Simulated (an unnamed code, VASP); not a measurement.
**Si2As: VASP beside the unnamed code**

```xyz
6
Lattice="5.1456 0.0000 0.0000 0.0000 6.4656 0.0000 0.0000 0.0000 3.4814" Properties=species:S:1:pos:R:3 pbc="T T T"
Si    0.8761    2.4360    0.0000
Si    4.2695    4.0297    0.0000
Si    3.4489    0.7968    1.7407
Si    1.6967    5.6688    1.7407
As    0.0000    0.0000    0.0000
As    2.5728    3.2328    1.7407
```

Alike in both runs: functional PBE; k mesh 8 × 6 × 10; occupations gaussian, width 0.1 eV; no spin polarisation.

The unnamed code relaxed the structure, and its values are those at the end. VASP's run is a single point on that final structure, the one shown.

|  | VASP | unnamed code |
| --- | --- | --- |
| version | VASP 6.6.1 | unnamed code |
| potentials or method | VASP PAW PBE potentials, release 64 (Si, As) | scalar-relativistic, plane waves, PAW |
| plane-wave cutoff (eV) | 520 | 420 |
| valence electrons in the cell | 26 | 46 |

|  | VASP | unnamed code | unnamed code less VASP |
| --- | --- | --- | --- |
| gap on the k mesh at the Fermi level (eV) | none | none | - |
| pressure (GPa) | 0.1 | 0.0 | -0.12 |
| rms of the force components (eV/Å) | 0.006 | 0.000 | -0.0060 |

A gap of «none» marks a metal or a gap that the smearing closes. VASP's potentials hold 26 valence electrons a cell and the unnamed code's 46, so a difference there can come from the potentials and not from the codes.

How long it took:

|  | VASP | unnamed code |
| --- | --- | --- |
| wall time | not given | 216 s |
| run on | 1 core | 1 thread |
| processor | Intel Xeon Platinum 8559C (Emerald Rapids) | Arm Neoverse V1 |
| launch command | `mpirun -np 1 vasp_std > vasp.out` | `dft run input.yaml --threads 1 --pin off --max-ram 2560MiB --backend cpu --events-out ev --progress --plain --runs-dir out` |

Each time is that of a single run on a shared host, so it is rough. The unnamed code's time covers its whole relaxation, of 7 steps. The unnamed code was a development build. These times show the scale of the cost.
